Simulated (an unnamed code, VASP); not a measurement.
## One calculation of BAs, two programs

```xyz
2
Lattice="0.0000 2.3805 2.4190 2.3805 0.0000 2.4190 2.3805 2.3805 0.0000" Properties=species:S:1:pos:R:3 pbc="T T T"
B     0.0000    0.0000    0.0000
As    1.1903    1.1903    1.2095
```

Change from the starting cell: strained cell.

Alike in both runs: task relaxation of the atoms; functional PBE; k mesh 8 × 8 × 8; occupations gaussian, width 0.02 eV; no spin polarisation.

|  | VASP | unnamed code |
| --- | --- | --- |
| version | VASP 6.6.1 | unnamed code |
| potentials or method | VASP PAW PBE potentials, release 64 (B, As) | scalar-relativistic, plane waves, PAW |
| plane-wave cutoff (eV) | 450 | 420 |
| valence electrons in the cell | 8 | 18 |

|  | VASP | unnamed code | unnamed code less VASP |
| --- | --- | --- | --- |
| gap on the k mesh at the Fermi level, each at its own relaxed structure (eV) | 1.07 | 1.08 | +0.008 |

VASP's potentials hold 8 valence electrons a cell and the unnamed code's 18, so a difference there can come from the potentials and not from the codes. The unnamed code's warnings: stress scf threshold loose.

Noted on VASP's run: the relaxation stopped at its first step, so nothing moved.

Run times:

- unnamed code: 3.8 s of wall time on 3 threads of an Intel Xeon at 2.6 GHz (Ice Lake), started by `dft run input.yaml --threads 3 --pin off --max-ram 6144MiB --backend cpu --events-out ev --progress --plain --runs-dir out`.

Each time is that of a single run on a host shared with other jobs, which can slow it. The unnamed code's time covers its whole relaxation. The unnamed code was a development build. These times show the scale of the cost.
